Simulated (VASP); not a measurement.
# Y2S in VASP: a series of runs, part 2 of 2

VASP 6.6.1. Earlier steps stand in the parts before.

### 4 Single point, PBE

File INCAR:

```
SYSTEM = Y2S
PREC = Accurate
ENCUT = 520
EDIFF = 1E-6
ISMEAR = 0
SIGMA = 0.2
LREAL = .False.
LASPH = .True.
NELM = 80
ALGO = Normal
ISIF = 2
LWAVE = .False.
LCHARG = .False.
GGA = PE
NBANDS = 37
```

File KPOINTS:

```
regular mesh
0
Gamma
  6 6 4
  0 0 0
```

File POSCAR:

```
Y2S
1.0
    4.5989508399      0.0004505956     -0.0027820268
    0.0004159673      4.5939361213     -0.0123373332
   -0.0043589323     -0.0189508451      6.9888482184
Y S
4 2
Direct
    0.0015491551      0.5030454502      0.0000915959
   -0.0012945721      0.4973178525      0.4998320820
    0.5014155180      0.0024609357      0.0000907540
    0.4986995416     -0.0025616393      0.5000321821
    0.4998831895      0.4999819447      0.2499207058
    0.4997471680      0.4997554561      0.7500326802
```

Potentials or basis: VASP PAW PBE potentials, release 64 (Y_sv, S).

On the command line:

```bash
$ cat potpaw_PBE.64/Y_sv/POTCAR potpaw_PBE.64/S/POTCAR > POTCAR
$ mpirun -np 1 vasp_std > vasp.out
```

OUTCAR:

```text
SYSTEM = Y2S
   PREC = Accurate
   ENCUT = 520
   EDIFF = 1E-6
   ISMEAR = 0
   LREAL = .False.
   LASPH = .True.
   NELM = 80
   ISIF = 2
   GGA = PE

 ion  position               nearest neighbor table
   1  0.002  0.503  0.000-   5 2.88   6 2.88   6 2.89   5 2.90   3 3.25   3 3.25   3 3.25   3 3.25
                             2 3.49   2 3.50
   2  0.999  0.497  0.500-   5 2.88   6 2.89   6 2.89   5 2.89   4 3.25   4 3.25   4 3.25   4 3.25
                             1 3.49   1 3.50
   3  0.501  0.002  0.000-   5 2.87   6 2.88   6 2.89   5 2.90   1 3.25   1 3.25   1 3.25   1 3.25
                             4 3.49   4 3.49
   4  0.499  0.997  0.500-   5 2.87   6 2.88   6 2.89   5 2.90   2 3.25   2 3.25   2 3.25   2 3.25
                             3 3.49   3 3.49
   5  0.500  0.500  0.250-   3 2.87   4 2.87   1 2.88   2 2.88   2 2.89   1 2.90   3 2.90   4 2.90

   6  0.500  0.500  0.750-   1 2.88   3 2.88   4 2.88   2 2.89   4 2.89   3 2.89   2 2.89   1 2.89

  LATTYP: Found a triclinic cell.
 ALAT       =     6.9888752711
 B/A-ratio  =     0.6573236076
 C/A-ratio  =     0.6580388868
 COS(alpha) =     0.0001901488
 COS(beta)  =     0.0012288853
 COS(gamma) =     0.0053971687

  Lattice vectors:

[... 184 lines left out ...]

  energy without entropy =      -39.30978585  energy(sigma->0) =      -39.36641592

 E-fermi :   5.0395     XC(G=0): -10.0271

 val. band max:        5.0053017299   @ k =   0.3333   0.0000   0.2500
 cond. band min:       5.0402061238   @ k =   0.5000   0.5000   0.5000
 fundamental gap:      0.0349043939
 Fermi energy:         5.0395318736

 k-point     1 :       0.0000    0.0000    0.0000
  band No.  band energies     occupation
      1     -37.8964      2.00000
      2     -37.8627      2.00000
      3     -37.7522      2.00000
      4     -37.7225      2.00000
      5     -18.3204      2.00000
      6     -18.2074      2.00000
[... 949 lines left out ...]
     36       7.3218      0.00000
     37       7.3295      0.00000

 [... further k-points ...]
[... 5 lines left out ...]
  --------------------------------------------------------------------------------------
  -------------------------------------------------------------------------------------
  Total       -0.0492786     -0.0326696     -0.0002200     -0.0072997      0.0741498      0.0166664
  in kB       -0.5347154     -0.3544934     -0.0023872     -0.0792085      0.8045903      0.1808447
  external PRESSURE =      -0.2971987 kB  Pullay stress =       0.0000000 kB

 VOLUME and BASIS-vectors are now :
 -----------------------------------------------------------------------------
  energy-cutoff  :      520.00
  volume of cell :      147.65
      direct lattice vectors                 reciprocal lattice vectors
     4.598950840  0.000450596 -0.002782027     0.217440982 -0.000019325  0.000135565
     0.000415967  4.593936121 -0.012337333    -0.000020971  0.217679842  0.000590244
    -0.004358932 -0.018950845  6.988848218     0.000086519  0.000384260  0.143086189

 POSITION                                       TOTAL-FORCE (eV/Angst)
 -----------------------------------------------------------------------------------
      0.00733      2.31096     -0.00557        -0.017745     -0.011402     -0.006215
      4.59103      2.27562      3.48434         0.005781     -0.001312      0.006797
      2.30599      0.01153     -0.00079         0.004111     -0.005532     -0.004017
      2.29173      4.57292      3.48096        -0.002873      0.013267      0.000528
      2.29806      2.29237      1.73910         0.003867      0.000126      0.005016
      2.29525      2.28186      5.23431         0.006859      0.004853     -0.002110
 -----------------------------------------------------------------------------------
    total drift:                               -0.000028     -0.000018      0.000001

  FREE ENERGIE OF THE ION-ELECTRON SYSTEM (eV)
  ---------------------------------------------------
  free  energy   TOTEN  =       -39.4230459839 eV

  energy  without entropy=      -39.3097858479  energy(sigma->0) =      -39.36641592
```

OSZICAR:

```text
N       E                     dE             d eps       ncg     rms          rms(c)
DAV:   1     0.334201221069E+03    0.33420E+03   -0.27675E+04  5640   0.145E+03
DAV:   2    -0.806152939200E+01   -0.34226E+03   -0.33246E+03  6517   0.354E+02
DAV:   3    -0.387337240802E+02   -0.30672E+02   -0.30186E+02  8766   0.714E+01
DAV:   4    -0.409787123084E+02   -0.22450E+01   -0.22265E+01  8683   0.177E+01
DAV:   5    -0.410455754936E+02   -0.66863E-01   -0.66747E-01  7872   0.289E+00    0.420E+01
DAV:   6    -0.395298298270E+02    0.15157E+01   -0.38819E+00  6494   0.677E+00    0.290E+01
DAV:   7    -0.395134077552E+02    0.16422E-01   -0.30720E+00  8051   0.614E+00    0.389E+00
DAV:   8    -0.394261569648E+02    0.87251E-01   -0.97891E-01  6682   0.342E+00    0.105E+00
DAV:   9    -0.394240565282E+02    0.21004E-02   -0.81724E-02  7398   0.111E+00    0.366E-01
DAV:  10    -0.394233418162E+02    0.71471E-03   -0.11504E-02  7742   0.407E-01    0.207E-01
DAV:  11    -0.394230475389E+02    0.29428E-03   -0.38007E-03  7777   0.229E-01    0.935E-02
DAV:  12    -0.394230417829E+02    0.57559E-05   -0.35293E-04  7756   0.807E-02    0.459E-02
DAV:  13    -0.394230452672E+02   -0.34843E-05   -0.19641E-05  8219   0.195E-02    0.285E-02
DAV:  14    -0.394230476516E+02   -0.23844E-05   -0.14966E-05  6897   0.175E-02    0.137E-02
DAV:  15    -0.394230463164E+02    0.13352E-05   -0.11147E-06  4305   0.571E-03    0.520E-03
DAV:  16    -0.394230459839E+02    0.33247E-06   -0.56267E-07  3932   0.367E-03
   1 F= -.39423046E+02 E0= -.39366416E+02  d E =-.113260E+00
```

stdout:

```text
POSCAR found type information on POSCAR Y S
 POSCAR found :  2 types and       6 ions
 scaLAPACK will be used
 LDA part: xc-table for (Slater+PW92), standard interpolation
 POSCAR, INCAR and KPOINTS ok, starting setup
 FFT: planning ... GRIDC
 FFT: planning ... GRID_SOFT
 FFT: planning ... GRID
 WAVECAR not read
 entering main loop
```

Wall time 10 min (1 thread of Intel Xeon Platinum 8259CL at 2.50GHz (Skylake/Cascade Lake), shared host); peak memory 0.49 GiB.

Results:

```yaml
Free_energy: -39.4230 eV
Pressure: 0.0 GPa
Largest_force: 0.022 eV/Å
Band_gap_on_the_k_mesh: zero (bands 28 and 29 overlap by 1.06 eV)
```

Forces on the atoms (eV/Å):
```
Y   -0.018 -0.011 -0.006
Y    0.006 -0.001  0.007
Y    0.004 -0.006 -0.004
Y   -0.003  0.013  0.001
S    0.004  0.000  0.005
S    0.007  0.005 -0.002
```

Levels at points of the mesh, in eV from the Fermi level:
| k point | band 25 | band 26 | band 27 | band 28 | band 29 | band 30 | band 31 | band 32 |
| --- | --- | --- | --- | --- | --- | --- | --- | --- |
| (0.00, 0.00, 0.00) | -3.03 | -1.35 | -1.24 | -1.04 | -0.47 | -0.27 | 1.30 | 1.60 |
| (0.50, 0.00, 0.00) | -1.01 | -0.87 | 0.21 | 0.49 | 0.53 | 0.70 | 0.74 | 1.35 |
| (0.00, 0.50, 0.00) | -1.01 | -0.86 | 0.21 | 0.49 | 0.53 | 0.71 | 0.73 | 1.35 |
| (0.50, 0.50, 0.00) | -2.05 | -0.80 | -0.79 | -0.22 | -0.05 | -0.05 | 1.39 | 1.40 |
| (0.00, 0.00, 0.50) | -2.25 | -2.25 | -0.70 | -0.70 | 0.31 | 0.31 | 1.22 | 1.22 |
| (0.50, 0.00, 0.50) | -0.44 | -0.44 | 0.59 | 0.59 | 0.70 | 0.70 | 1.16 | 1.16 |
| (0.00, 0.50, 0.50) | -0.44 | -0.44 | 0.58 | 0.59 | 0.70 | 0.70 | 1.16 | 1.17 |
| (0.50, 0.50, 0.50) | -1.31 | -1.31 | 0.00 | 0.00 | 0.00 | 0.00 | 2.14 | 2.14 |

### 5 Overview

```csv
task,cell,k mesh,cutoff (eV),smearing,gap on the mesh (eV),pressure (GPa)
single point,"a = 4.594, b = 4.594, c = 7.001 Å, 6 atoms, atomic positions A",6 × 6 × 4,520,gaussian 0.2 eV,none,-0.1
relaxation of cell and atoms,"relaxed from a = 4.933, b = 4.933, c = 3.488 Å, 3 atoms, atomic positions B",4 × 4 × 6,600,gaussian 0.1 eV,none,0.2
single point,"a = 4.599, b = 4.594, c = 6.989 Å, angles 90.3, 90.1, 90.0°, 6 atoms, atomic positions C",6 × 6 × 4,520,gaussian 0.2 eV,none,0.0
```

Alike in all rows: level PBE; potentials or basis VASP PAW PBE potentials, release 64 (Y_sv, S); no spin polarisation.

Absolute energies hang on the potentials; compare differences alone.
